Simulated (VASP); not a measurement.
# AlAs (zincblende type) (F-43m) in VASP: further runs

The runs below take AlAs (zincblende type) through single point, relaxation of cell and atoms, with PBE.

Everything below comes from runs of VASP 6.6.1. Logs are shortened: lines on timing, memory, paths and dates and some standing lists are left out, and cuts for length are marked.

## Step 1: The cell of the first run

It takes space group F-43m (No. 216, cubic). The conventional cell has a = 4.780 Å, b = 4.780 Å, c = 4.780 Å, α = 90.00°, β = 90.00°, γ = 90.00°. Al (site symmetry -43m) has 4 As at 2.07 Å within 2.7 Å. As (site symmetry -43m) has 4 Al at 2.07 Å within 2.7 Å.

## Step 2: Single point, PBE

The input, INCAR:

```
SYSTEM = AlAs
PREC = Accurate ; ENCUT = 500
EDIFF = 1E-6 ; ISMEAR = -1
SIGMA = 0.05 ; LREAL = .FALSE.
LASPH = .TRUE. ; NELM = 120
ALGO = Normal ; ISIF = 2
LWAVE = .FALSE. ; LCHARG = .FALSE.
GGA = PE ; NBANDS = 11
GGA_COMPAT = .FALSE.
```

The input, KPOINTS:

```
regular mesh
0
G
  13 13 13
  0 0 0
```

The input, POSCAR:

```
AlAs
1.0
    0.0000000000      2.3901106792      2.3901106792
    2.3901106792      0.0000000000      2.3901106792
    2.3901106792      2.3901106792      0.0000000000
Al As
1 1
Direct
    0.0000000000      0.0000000000      0.0000000000
    0.2500000000      0.2500000000      0.2500000000
```

Potentials or basis: VASP PAW PBE potentials, release 64 (Al, As).

On the command line:

```
$ cat potpaw_PBE.64/Al/POTCAR potpaw_PBE.64/As/POTCAR > POTCAR
$ mpirun -np 1 vasp_std > vasp.out
```

OUTCAR:

```text
SYSTEM = AlAs
   PREC = Accurate
   ENCUT = 500
   EDIFF = 1E-6
   ISMEAR = -1
   LREAL = .FALSE.
   LASPH = .TRUE.
   NELM = 120
   ISIF = 2
   GGA = PE

 ion  position               nearest neighbor table
   1  0.000  0.000  0.000-   2 2.07   2 2.07   2 2.07   2 2.07
   2  0.250  0.250  0.250-   1 2.07   1 2.07   1 2.07   1 2.07

  LATTYP: Found a face centered cubic cell.
 ALAT       =     4.7802213584

  Lattice vectors:

 A1 = (   0.0000000000,   2.3901106792,   2.3901106792)
 A2 = (   2.3901106792,   0.0000000000,   2.3901106792)
 A3 = (   2.3901106792,   2.3901106792,   0.0000000000)

Analysis of symmetry for initial positions (statically):
=====================================================================
 Subroutine PRICEL returns:
 Original cell was already a primitive cell.

 Routine SETGRP: Setting up the symmetry group for a
 face centered cubic supercell.

 Subroutine GETGRP returns: Found 24 space group operations
 (whereof 24 operations were pure point group operations)
 out of a pool of 48 trial point group operations.

The static configuration has the point symmetry T_d .

Analysis of symmetry for dynamics (positions and initial velocities):
=====================================================================
 Subroutine PRICEL returns:
 Original cell was already a primitive cell.

 Routine SETGRP: Setting up the symmetry group for a
 face centered cubic supercell.

 Subroutine GETGRP returns: Found 24 space group operations
 (whereof 24 operations were pure point group operations)
 out of a pool of 48 trial point group operations.

The dynamic configuration has the point symmetry T_d .

 Subroutine INISYM returns: Found 24 space group operations
 (whereof 24 operations are pure point group operations),
 and found     1 'primitive' translations

----------------------------------------------------------------------------------------

                                     Primitive cell

  volume of cell :      27.3076

  direct lattice vectors                    reciprocal lattice vectors
     0.000000000  2.390110679  2.390110679    -0.209195333  0.209195333  0.209195333
     2.390110679  0.000000000  2.390110679     0.209195333 -0.209195333  0.209195333
     2.390110679  2.390110679  0.000000000     0.209195333  0.209195333 -0.209195333

  length of vectors
     3.380126938  3.380126938  3.380126938     0.362336946  0.362336946  0.362336946

  position of ions in fractional coordinates (direct lattice)
     0.000000000  0.000000000  0.000000000
     0.250000000  0.250000000  0.250000000

  ion indices of the primitive-cell ions
   primitive index   ion index
                 1           1
                 2           2

----------------------------------------------------------------------------------------

 KPOINTS: regular mesh

Automatic generation of k-mesh.
 Grid dimensions read from file:
 generate k-points for:   13   13   13

 Generating k-lattice:

  Cartesian coordinates                     Fractional coordinates (reciprocal lattice)
    -0.016091949  0.016091949  0.016091949     0.076923077  0.000000000  0.000000000
     0.016091949 -0.016091949  0.016091949     0.000000000  0.076923077  0.000000000
     0.016091949  0.016091949 -0.016091949     0.000000000  0.000000000  0.076923077

  Length of vectors
     0.027872073  0.027872073  0.027872073

  Shift w.r.t. Gamma in fractional coordinates (k-lattice)
     0.000000000  0.000000000  0.000000000

 Subroutine IBZKPT returns following result:
 ===========================================

 Found     84 irreducible k-points:

 Following reciprocal coordinates:
            Coordinates               Weight
  0.000000  0.000000  0.000000      1.000000
  0.076923  0.000000  0.000000      8.000000
  0.153846  0.000000  0.000000      8.000000
  0.230769  0.000000  0.000000      8.000000
  0.307692  0.000000  0.000000      8.000000
  0.384615  0.000000  0.000000      8.000000
[... 16 lines left out ...]
  0.384615  0.153846  0.000000     24.000000
  0.461538  0.153846  0.000000     24.000000
 [... further k-points ...]
   k-points           NKPTS =     84   k-points in BZ     NKDIM =     84   number of bands    NBANDS=     11
   number of dos      NEDOS =    301   number of ions     NIONS =      2
   total plane-waves  NPLWV =  21952
   dimension x,y,z NGX =    28 NGY =   28 NGZ =   28
   dimension x,y,z NGXF=    56 NGYF=   56 NGZF=   56
   ions per type =               1   1
   NGX,Y,Z   is equivalent  to a cutoff of  13.77, 13.77, 13.77 a.u.
   NGXF,Y,Z  is equivalent  to a cutoff of  27.54, 27.54, 27.54 a.u.
 SYSTEM =  AlAs
   PREC   = accura    normal or accurate (medium, high low for compatibility)
   ISTART =      0    job   : 0-new  1-cont  2-samecut
   ICHARG =      2    charge: 1-file 2-atom 10-const
   ISPIN  =      1    spin polarized calculation?
   LNONCOLLINEAR =      F non collinear calculations
   LSORBIT =      F    spin-orbit coupling
[... 32 lines left out ...]
   LEPSILON=     F    determine dielectric tensor
   LRPA    =     F    only Hartree local field effects (RPA)
 non-spin polarized calculation
  energy-cutoff  :      500.00
  volume of cell :       27.31
 maximum number of plane-waves:       702
 NGX is ok and might be reduce to    28
   NGX = 13   NGY = 13   NGZ = 13

 number of electron       8.0000000 magnetization

 Free energy of the ion-electron system (eV)
  ---------------------------------------------------
  ext. energy  EPLUGINS =         0.00000000
  ---------------------------------------------------
  free energy    TOTEN  =        -5.01518073 eV

  energy without entropy =       -5.01466199  energy(sigma->0) =       -5.01492136

 E-fermi :   9.5246     XC(G=0): -11.1768

 val. band max:        9.4328043302   @ k =   0.0000   0.0000   0.0000
 cond. band min:       9.5593851863   @ k =   0.4615   0.4615   0.0000
 fundamental gap:      0.1265808561
 Fermi energy:         9.5246168220

 k-point     1 :       0.0000    0.0000    0.0000
  band No.  band energies     occupation
      1      -6.2096      2.00000
      2       9.4328      1.72501
      3       9.4328      1.72501
      4       9.4328      1.72501
      5      14.6663      0.00000
      6      14.6663      0.00000
      7      14.6663      0.00000
      8      15.8909      0.00000
      9      19.4014      0.00000
     10      19.4014      0.00000
     11      21.5744      0.00000

 k-point     2 :       0.0769    0.0000    0.0000
  band No.  band energies     occupation
      1      -6.1075      2.00000
      2       8.6495      2.00000
      3       9.3304      1.95971
      4       9.3304      1.95971
      5      14.7055      0.00000
      6      14.8582      0.00000
      7      14.8582      0.00000
      8      16.4934      0.00000
      9      18.8925      0.00000
     10      18.8925      0.00000
     11      21.5209      0.00000

 k-point     3 :       0.1538    0.0000    0.0000
  band No.  band energies     occupation
      1      -5.8046      2.00000
      2       6.9980      2.00000
      3       9.0812      1.99972
      4       9.0812      1.99972
      5      14.5165      0.00000
      6      15.2415      0.00000
      7      15.2415      0.00000
      8      17.8894      0.00000
      9      18.2294      0.00000
     10      18.2294      0.00000
     11      21.0770      0.00000

 k-point     4 :       0.2308    0.0000    0.0000
  band No.  band energies     occupation
      1      -5.3131      2.00000
      2       5.1725      2.00000
      3       8.7913      2.00000
      4       8.7913      2.00000
      5      14.2330      0.00000
      6      15.2751      0.00000
      7      15.2751      0.00000
      8      18.3727      0.00000
      9      18.3727      0.00000
     10      18.7830      0.00000
     11      21.1921      0.00000
[... 239 lines left out ...]
 k-point    22 :       0.3077    0.1538    0.0000
  band No.  band energies     occupation
      1      -4.7649      2.00000
      2       4.6924      2.00000
      3       7.5541      2.00000
      4       7.6499      2.00000
      5      12.9609      0.00000
      6      14.8568      0.00000
      7      16.8523      0.00000
      8      17.0422      0.00000
      9      20.8305      0.00000
     10      21.2410      0.00000
     11      23.1514      0.00000

 k-point    23 :       0.3846    0.1538    0.0000
  band No.  band energies     occupation
      1      -4.0907      2.00000
      2       3.1418      2.00000
      3       7.1633      2.00000
      4       7.4230      2.00000
      5      12.6849      0.00000
      6      15.6218      0.00000
      7      16.5128      0.00000
      8      17.0542      0.00000
      9      20.9831      0.00000
     10      22.1834      0.00000
     11      24.7319      0.00000

 k-point    24 :       0.4615    0.1538    0.0000
  band No.  band energies     occupation
      1      -3.3982      2.00000
      2       1.8736      2.00000
      3       6.7023      2.00000
      4       7.4469      2.00000
      5      12.5892      0.00000
      6      15.8657      0.00000
      7      15.9718      0.00000
      8      18.1901      0.00000
      9      20.6805      0.00000
     10      23.4799      0.00000
     11      25.4831      0.00000

 [... further k-points ...]
[... 5 lines left out ...]
  --------------------------------------------------------------------------------------
  -------------------------------------------------------------------------------------
  Total       19.0201131     19.0201131     19.0201131     -0.0000000      0.0000000      0.0000000
  in kB     1115.9369140   1115.9369140   1115.9369140     -0.0000000      0.0000000      0.0000000
  external PRESSURE =    1115.9369140 kB  Pullay stress =       0.0000000 kB

 VOLUME and BASIS-vectors are now :
 -----------------------------------------------------------------------------
  energy-cutoff  :      500.00
  volume of cell :       27.31
      direct lattice vectors                 reciprocal lattice vectors
     0.000000000  2.390110679  2.390110679    -0.209195333  0.209195333  0.209195333
     2.390110679  0.000000000  2.390110679     0.209195333 -0.209195333  0.209195333
     2.390110679  2.390110679  0.000000000     0.209195333  0.209195333 -0.209195333

 POSITION                                       TOTAL-FORCE (eV/Angst)
 -----------------------------------------------------------------------------------
      0.00000      0.00000      0.00000         0.000000     -0.000000     -0.000000
      1.19506      1.19506      1.19506        -0.000000      0.000000      0.000000
 -----------------------------------------------------------------------------------
    total drift:                               -0.000000     -0.000000      0.000000

  FREE ENERGIE OF THE ION-ELECTRON SYSTEM (eV)
  ---------------------------------------------------
  free  energy   TOTEN  =        -5.0151807297 eV

  energy  without entropy=       -5.0146619939  energy(sigma->0) =       -5.01492136
```

Run time: 50 s. Hardware: 1 thread of Intel Xeon 8259CL, shared host; peak memory 0.14 GiB.

Results:

| Item | Value |
| --- | --- |
| Free energy | -5.0152 eV |
| Pressure | 111.6 GPa |
| Band gap on the k mesh | 0.13 eV (least direct gap 3.63 eV) |

Caveat: the cell stands under pressure; semilocal functionals underestimate gaps, and a narrow one can read as zero; an odd mesh through Γ misses points on the zone boundary, where band edges can lie.

## Step 3: Single point, PBE

The input, INCAR:

```
SYSTEM = AlAs
ALGO = Normal ; EDIFF = 1E-6
ENCUT = 500 ; GGA = PE
GGA_COMPAT = .False. ; ISIF = 2
ISMEAR = -1 ; LASPH = .True.
LCHARG = .False. ; LREAL = .False.
LWAVE = .False. ; NBANDS = 11
NELM = 120 ; PREC = Accurate
SIGMA = 0.05
```

The input, KPOINTS:

```
k-points
0
Gamma
  13 13 13
  0 0 0
```

The input, POSCAR:

```
AlAs
1.0
    0.0000000000      2.3895644856      2.3895644856
    2.3895644856      0.0000000000      2.3895644856
    2.3895644856      2.3895644856      0.0000000000
Al As
1 1
Direct
    0.0000000000      0.0000000000      0.0000000000
    0.2500000000      0.2500000000      0.2500000000
```

Potentials or basis: VASP PAW PBE potentials, release 64 (Al, As).

On the command line:

```
$ cat potpaw_PBE.64/Al/POTCAR potpaw_PBE.64/As/POTCAR > POTCAR
$ mpirun -np 1 vasp_std > vasp.out
```

It took 45 s on 1 thread of Intel Xeon 8259CL, shared host; peak memory 0.14 GiB.

Results (log left out):

| Property | Result |
| --- | --- |
| Free energy | -5.0021 eV |
| Pressure | 111.9 GPa |
| Band gap on the k mesh | 0.12 eV (least direct gap 3.63 eV) |

Levels at points of the mesh, in eV from the valence-band top:
```csv
k point,band 1,band 2,band 3,band 4,band 5,band 6,band 7,band 8
"(0.00, 0.00, 0.00)",-15.65,0.00,0.00,0.00,5.23,5.23,5.23,6.46
```

Caveat: the cell stands under pressure; semilocal functionals underestimate gaps, and a narrow one can read as zero; an odd mesh through Γ misses points on the zone boundary, where band edges can lie.

## Step 4: Relaxation of cell and atoms, PBE, target pressure 110 GPa, at which the enthalpy is minimised

This run uses another cell than the first one, of 12.40 Å³/atom.

The input, INCAR:

```
SYSTEM = AlAs
PREC = Accurate
ENCUT = 500
EDIFF = 1E-7
ISMEAR = -1
SIGMA = 0.05
LREAL = .FALSE.
LASPH = .TRUE.
NELM = 120
ALGO = Normal
ISIF = 3
LWAVE = .FALSE.
LCHARG = .FALSE.
GGA = PE
IBRION = 2
NSW = 60
EDIFFG = -0.005
PSTRESS = 1100.0
GGA_COMPAT = .FALSE.
NELMIN = 4
```

The input, KPOINTS:

```
regular mesh
0
G
  13 13 13
  0 0 0
```

The input, POSCAR:

```
AlAs
1.0
    0.0000000000      2.3147267202      2.3147267202
    2.3147267202      0.0000000000      2.3147267202
    2.3147267202      2.3147267202      0.0000000000
Al As
1 1
Direct
    0.0000000000      0.0000000000      0.0000000000
    0.2500000000      0.2500000000      0.2500000000
```

On the command line:

```
$ cat potpaw_PBE.64/Al/POTCAR potpaw_PBE.64/As/POTCAR > POTCAR
$ mpirun -np 1 vasp_std > vasp.out
```

Run time: 2.7 min. Hardware: 1 thread of Intel Xeon 8259CL, shared host; peak memory 0.12 GiB.

The run converged. Its results:

| Property | Result |
| --- | --- |
| Free energy | -5.0888 eV |
| Relaxed volume | 13.71 Å³/atom |
| Relaxed cell | a = 3.385 Å, b = 3.385 Å, c = 3.385 Å, α = 60.00°, β = 60.00°, γ = 60.00° |
| Space group after relaxing (to 0.1 Å) | F-43m (No. 216) |
| Energy change on relaxing (the run minimises the enthalpy) | -1077.9 meV/atom |
| Ionic steps | 17 |
| Pressure after relaxing | 110.0 GPa |
| Band gap on the k mesh | 0.14 eV (least direct gap 3.63 eV) |

The path:
| step | energy change (eV) | largest force (eV/Å) | pressure (GPa) | volume (Å³) |
| --- | --- | --- | --- | --- |
| 1 | 0.0000 | 0.0000 | 157.67 | 24.80 |
| 2 | -6.2043 | 0.0000 | 13.85 | 40.55 |
| 3 | -2.5076 | 0.0000 | 102.19 | 27.95 |
| 4 | -2.1734 | 0.0000 | 109.56 | 27.44 |
| 5 | -2.1360 | 0.0000 | 110.38 | 27.39 |
| 6 | -2.1367 | 0.0000 | 110.37 | 27.39 |
| 7 | -2.1387 | 0.0000 | 110.33 | 27.39 |
| 8 | -2.1387 | 0.0000 | 110.33 | 27.39 |
| 9 | -2.1387 | 0.0000 | 110.33 | 27.39 |
| 10 | -2.1388 | 0.0000 | 110.33 | 27.39 |
| 11 | -2.1389 | 0.0000 | 110.32 | 27.39 |
| 12 | -2.1392 | 0.0000 | 110.32 | 27.39 |
| 13 | -2.1397 | 0.0000 | 110.31 | 27.39 |
| 14 | -2.1408 | 0.0000 | 110.28 | 27.39 |
| 15 | -2.1429 | 0.0000 | 110.24 | 27.40 |
| 16 | -2.1472 | 0.0000 | 110.14 | 27.40 |
| 17 | -2.1557 | 0.0000 | 109.96 | 27.41 |

Final structure:
```
CELL_PARAMETERS angstrom
0.00000 2.39323 2.39323
2.39323 0.00000 2.39323
2.39323 2.39323 0.00000
ATOMIC_POSITIONS crystal
Al 0.00000 0.00000 0.00000
As 0.25000 0.25000 0.25000
```

Levels at points of the mesh, in eV from the valence-band top:
| k point | band 1 | band 2 | band 3 | band 4 | band 5 | band 6 | band 7 | band 8 |
| --- | --- | --- | --- | --- | --- | --- | --- | --- |
| (0.00, 0.00, 0.00) | -15.61 | 0.00 | 0.00 | 0.00 | 5.22 | 5.22 | 5.22 | 6.42 |

Caveat: the cell is relaxed towards a set pressure, so the run minimises the enthalpy, not the energy; semilocal functionals underestimate gaps, and a narrow one can read as zero; an odd mesh through Γ misses points on the zone boundary, where band edges can lie.

## Step 5: Relaxation of cell and atoms, PBE, target pressure 110 GPa, at which the enthalpy is minimised

The input, INCAR:

```
PREC = Accurate
ENCUT = 500
EDIFF = 1E-7
ISMEAR = -1
SIGMA = 0.05
LREAL = F
LASPH = T
NELM = 120
ALGO = Normal
ISIF = 3
LWAVE = F
LCHARG = F
GGA = PE
IBRION = 2
NSW = 32
EDIFFG = -0.005
PSTRESS = 1100.0
GGA_COMPAT = F
NELMIN = 4
```

The input, KPOINTS:

```
Automatic mesh
0
Gamma
  13 13 13
```

The input, POSCAR:

```
AlAs
1.0
    0.0000000000      2.3901106792      2.3901106792
    2.3901106792      0.0000000000      2.3901106792
    2.3901106792      2.3901106792      0.0000000000
Al As
1 1
Direct
    0.0000000000      0.0000000000      0.0000000000
    0.2500000000      0.2500000000      0.2500000000
```

On the command line:

```
$ cat potpaw_PBE.64/Al/POTCAR potpaw_PBE.64/As/POTCAR > POTCAR
$ mpirun -np 1 vasp_std > vasp.out
```

Run time: 90 s. Hardware: 1 thread of Intel Xeon 8259CL, shared host; peak memory 0.14 GiB.

It converged, with:

```yaml
Free_energy: -5.0875 eV
Relaxed_volume: 13.71 Å³/atom
Relaxed_cell: a = 3.384 Å, b = 3.384 Å, c = 3.384 Å, α = 60.00°, β = 60.00°, γ = 60.00°
Space_group_after_relaxing_to_0.1_Å: F-43m (No. 216)
Energy_change_on_relaxing_the_run_minimises_the_enthalpy: -36.2 meV/atom
Ionic_steps: 3
Pressure_after_relaxing: 110.0 GPa
Band_gap_on_the_k_mesh: 0.14 eV (least direct gap 3.63 eV)
```

The path:
| step | energy change (eV) | largest force (eV/Å) | pressure (GPa) | volume (Å³) |
| --- | --- | --- | --- | --- |
| 1 | 0.0000 | 0.0000 | 111.60 | 27.31 |
| 2 | -0.3631 | 0.0000 | 103.59 | 27.85 |
| 3 | -0.0723 | 0.0000 | 110.00 | 27.41 |

Final structure:
```
Al As
1.0
     0.00000    2.39316    2.39316
     2.39316    0.00000    2.39316
     2.39316    2.39316    0.00000
Al As
1 1
Direct
  0.00000 0.00000 0.00000
  0.25000 0.25000 0.25000
```

Levels at points of the mesh, in eV from the valence-band top:
| k point | band 1 | band 2 | band 3 | band 4 | band 5 | band 6 | band 7 | band 8 |
| --- | --- | --- | --- | --- | --- | --- | --- | --- |
| (0.00, 0.00, 0.00) | -15.61 | 0.00 | 0.00 | 0.00 | 5.23 | 5.23 | 5.23 | 6.42 |

Caveat: the cell is relaxed towards a set pressure, so the run minimises the enthalpy, not the energy; semilocal functionals underestimate gaps, and a narrow one can read as zero; an odd mesh through Γ misses points on the zone boundary, where band edges can lie.

## Step 6: Summary

| task | cell | gap on the mesh (eV) | pressure (GPa) |
| --- | --- | --- | --- |
| single point | a = 3.380 Å, angles 60.0°, 2 atoms | 0.13 | 111.6 |
| single point | a = 3.379 Å, angles 60.0°, 2 atoms | 0.12 | 111.9 |
| relaxation of cell and atoms | relaxed to 110 GPa from a = 3.274 Å, angles 60.0°, 2 atoms | 0.14 | 110.0 |
| relaxation of cell and atoms | relaxed to 110 GPa from a = 3.380 Å, angles 60.0°, 2 atoms | 0.14 | 110.0 |

Alike in all rows: level PBE; potentials or basis VASP PAW PBE potentials, release 64 (Al, As); no spin polarisation; k mesh 13 × 13 × 13; cutoff (eV) 500; smearing fermi-dirac 0.05 eV.

Caveats: semilocal functionals underestimate gaps, and a narrow one can read as zero; an odd mesh through Γ misses points on the zone boundary, where band edges can lie; the cell stands under pressure (at least some runs); the cell is relaxed towards a set pressure, so the run minimises the enthalpy, not the energy (at least some runs).

Total energies depend on the potentials used, so only differences within one code and one set of settings carry meaning.
